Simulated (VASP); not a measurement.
A run of VASP 6.6.1 is set up as follows.

The input INCAR:

```
PREC = Accurate ; ENCUT = 500
EDIFF = 1E-6 ; ISMEAR = 0
SIGMA = 0.01 ; LREAL = F
LASPH = T ; NELM = 120
ALGO = Normal ; ISIF = 2
LWAVE = F ; LCHARG = F
NBANDS = 15 ; GGA_COMPAT = F
```

File KPOINTS:

```
regular mesh
0
Gamma
  6 6 2
```

POSCAR

```
SiS2
1.0
    3.2811377179      0.0000000000      0.0000000000
   -1.6405688589      2.8415486170      0.0000000000
    0.0000000000      0.0000000000      5.8925371355
Si S
1 2
Direct
    0.0000000000      0.0000000000      0.0000000000
    0.3333333333      0.6666666667      0.2228893843
    0.6666666667      0.3333333333      0.7771106157
```

Potentials or basis: VASP PAW LDA potentials, release 64 (Si, S).

Launch:

```sh
$ cat potpaw_LDA.64/Si/POTCAR potpaw_LDA.64/S/POTCAR > POTCAR
$ mpirun -np 1 vasp_std > vasp.out
```

Task: Estimate the largest force.

Result: 0.092 eV/Å.

Task: Predict the band gap on the k mesh.

Result: 1.26 eV (least direct gap 1.83 eV).

Forces in eV/Å, atoms in the order of the input:
```
Si   0.000  0.000  0.000
S    0.000  0.000 -0.092
S    0.000  0.000  0.092
```

Caveat: the k points lie up to 0.53 Å⁻¹ apart. A k mesh can miss the band edges.

Cost: the LDA single point behind this (3 atoms in its input) needed 14 s (wall time) on one MPI rank of Intel Xeon 8259CL. The host was shared with other jobs, which can slow a run.
